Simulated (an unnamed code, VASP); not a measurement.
## AlRu: VASP beside the unnamed code

```xyz
2
Lattice="3.0664 0.0000 0.0000 0.0000 3.0664 0.0000 0.0000 0.0000 2.9168" Properties=species:S:1:pos:R:3 pbc="T T T"
Al    0.0000    0.0000    0.0000
Ru    1.5332    1.5332    1.4584
```

Change from the starting cell: strain +0.025 along x and y, -0.025 along z, atoms carried along.

Alike in both runs: task single point; functional PBEsol; k mesh 16 × 16 × 16; occupations gaussian, width 0.15 eV; no spin polarisation.

|  | VASP | unnamed code |
| --- | --- | --- |
| version | VASP 6.6.1 | unnamed code |
| potentials or method | VASP PAW PBE potentials, release 64 (Al, Ru_pv) | scalar-relativistic, plane waves, PAW |
| plane-wave cutoff (eV) | 520 | 420 |
| valence electrons in the cell | 17 | 19 |

The unnamed code gave:

| Property | Result |
| --- | --- |
| gap on the k mesh at the Fermi level (eV) | none |
| pressure (GPa) | -7.6 |
| traceless stress, the component that is largest in VASP (GPa) | 5.54 |

Question: Estimate VASP's values.

Answer: gap on the k mesh at the Fermi level (eV): none; pressure (GPa): -7.7; traceless stress, the component that is largest in VASP (GPa): 5.57.

VASP's potentials were made for PBE, not for PBEsol. A gap of «none» marks a metal or a gap that the smearing closes. VASP's potentials hold 17 valence electrons a cell and the unnamed code's 19, so a difference there can come from the potentials and not from the codes.

Run times:

|  | VASP | unnamed code |
| --- | --- | --- |
| wall time | not given | 9.9 s |
| run on | 1 core | 1 thread |
| processor | Intel Xeon 6975P-C (Granite Rapids) | Intel Xeon at 2.7 GHz |
| launch command | `mpirun -np 1 vasp_std > vasp.out` | `dft run input.yaml --threads 1 --pin off --max-ram 2560MiB --backend cpu --events-out ev --progress --plain --runs-dir out` |

Each run was timed once on a host shared with other jobs, which can slow it. A run may also have computed things that aren't shown. The unnamed code was a development build.
